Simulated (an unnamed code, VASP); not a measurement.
## Two plane-wave programs on SnSe2

```
CELL_PARAMETERS angstrom
3.75849 0.00000 0.00000
-1.87924 3.25495 0.00000
0.00000 0.00000 30.06503
ATOMIC_POSITIONS crystal
Sn 0.00000 0.00000 0.29935
Se 0.33333 0.66667 0.35249
Se 0.66667 0.33333 0.24621
```

Change from the starting cell: hydrostatic strain -2.0%.

Alike in both runs: task single point; functional r2SCAN; k mesh 12 × 12 × 1; no spin polarisation.

```csv
,VASP,unnamed code
version,VASP 6.6.1,unnamed code
potentials or method,"VASP PAW PBE potentials, release 64 (Sn_d, Se)","plane waves, PAW"
plane-wave cutoff (eV),520,500
occupations,"gaussian, width 0.01 eV",fixed
valence electrons in the cell,26,46
```

|  | VASP | unnamed code | unnamed code less VASP |
| --- | --- | --- | --- |
| gap on the k mesh at the Fermi level (eV) | 1.06 | 1.05 | -0.003 |
| rms of the force components (eV/Å) | 0.008 | 0.001 | -0.0073 |

VASP's potentials were made for PBE, not for r2SCAN. Atom by atom the forces differ by 0.007 eV/Å (rms over components). VASP's potentials hold 26 valence electrons a cell and the unnamed code's 46, so a difference there can come from the potentials and not from the codes.

Time and hardware:

|  | VASP | unnamed code |
| --- | --- | --- |
| wall time | not given | 12 s |
| run on | 1 core | 2 threads |
| processor | AMD EPYC 9R45 (Zen 5) | AMD EPYC 7R13 (Zen 3) |
| launch command | `mpirun -np 1 vasp_std > vasp.out` | `dft run input.yaml --threads 2 --pin off --max-ram 20275MiB --backend cpu --events-out ev --progress --plain --runs-dir out` |

Each run was timed once on a host shared with other jobs, which can slow it. A time includes anything else that the run computed. The unnamed code was a development build.
